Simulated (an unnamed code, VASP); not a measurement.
SiSe3 in VASP and in the unnamed code

File INCAR:

```
SYSTEM = SiSe3
PREC = Accurate
ENCUT = 520
EDIFF = 1E-6
ISMEAR = 0
SIGMA = 0.1
LREAL = .False.
LASPH = .True.
NELM = 60
ALGO = Normal
ISIF = 2
LWAVE = .False.
LCHARG = .False.
GGA = PE
NBANDS = 32
```

KPOINTS

```
Automatic mesh
0
Gamma
  4 4 4
  0 0 0
```

The input POSCAR:

```
SiSe3
1.0
   -3.2526911900      4.6000000000      3.2526911900
    3.2526911900     -4.6000000000      3.2526911900
    3.2526911900      4.6000000000     -3.2526911900
Si Se
2 6
Direct
    0.0000000000      0.0000000000      0.0000000000
    0.5000000000      0.0000000000      0.5000000000
    0.1934350600      0.9434350600      0.2500000000
    0.7217175300      0.5000000000      0.7217175300
    0.2782824700      0.0000000000      0.7782824700
    0.8065649400      0.0565649400      0.7500000000
    0.2782824700      0.5000000000      0.2782824700
    0.7217175300      0.0000000000      0.2217175300
```

Input for the unnamed code:

```yaml
crystal:
  lattice:
    - [-3.25269119, 4.6, 3.25269119]
    - [3.25269119, -4.6, 3.25269119]
    - [3.25269119, 4.6, -3.25269119]
  atoms:
    - { symbol: Si, position: [0.0, 0.0, 0.0] }
    - { symbol: Si, position: [0.5, 0.0, 0.5] }
    - { symbol: Se, position: [0.19343506, 0.94343506, 0.25] }
    - { symbol: Se, position: [0.72171753, 0.5, 0.72171753] }
    - { symbol: Se, position: [0.27828247, 0.0, 0.77828247] }
    - { symbol: Se, position: [0.80656494, 0.05656494, 0.75] }
    - { symbol: Se, position: [0.27828247, 0.5, 0.27828247] }
    - { symbol: Se, position: [0.72171753, 0.0, 0.22171753] }
basis:
  ecutwfc: 420
kpoints:
  mp_grid: { grid: [4, 4, 4] }
hamiltonian:
  xc: pbe
scf:
  occupations: { method: gaussian, width: 0.1 }
  lower_state_search: "off"
output:
  forces: true
  stress: true
  eigenvalues: true
```

Alike in both runs: task single point; functional PBE; k mesh 4 × 4 × 4; occupations gaussian, width 0.1 eV; no spin polarisation.

|  | VASP | unnamed code |
| --- | --- | --- |
| version | VASP 6.6.1 | unnamed code |
| potentials or method | VASP PAW PBE potentials, release 64 (Si, Se) | scalar-relativistic, plane waves, PAW |
| plane-wave cutoff (eV) | 520 | 420 |
| valence electrons in the cell | 44 | 104 |

```tsv
	VASP	unnamed code	unnamed code less VASP
gap on the k mesh at the Fermi level (eV)	none	none	-
pressure (GPa)	9.0	8.9	-0.11
traceless stress, the component that is largest in VASP (GPa)	1.00	1.00	-0.006
rms of the force components (eV/Å)	0.330	0.329	-0.0010
```

Atom by atom the forces differ by 0.001 eV/Å (rms over components). A gap of «none» marks a metal or a gap that the smearing closes. VASP's potentials hold 44 valence electrons a cell and the unnamed code's 104, so a difference there can come from the potentials and not from the codes.

How long it took:

- unnamed code: 23 s of wall time on 1 thread of an Intel Xeon at 2.5 GHz (Skylake/Cascade Lake), started by `dft run input.yaml --threads 1 --pin off --max-ram 2560MiB --backend cpu --events-out ev --progress --plain --runs-dir out`.

Each run was timed once on a host shared with other jobs, which can slow it. A run may also have computed things that aren't shown. The unnamed code was a development build. These times show the scale of the cost.
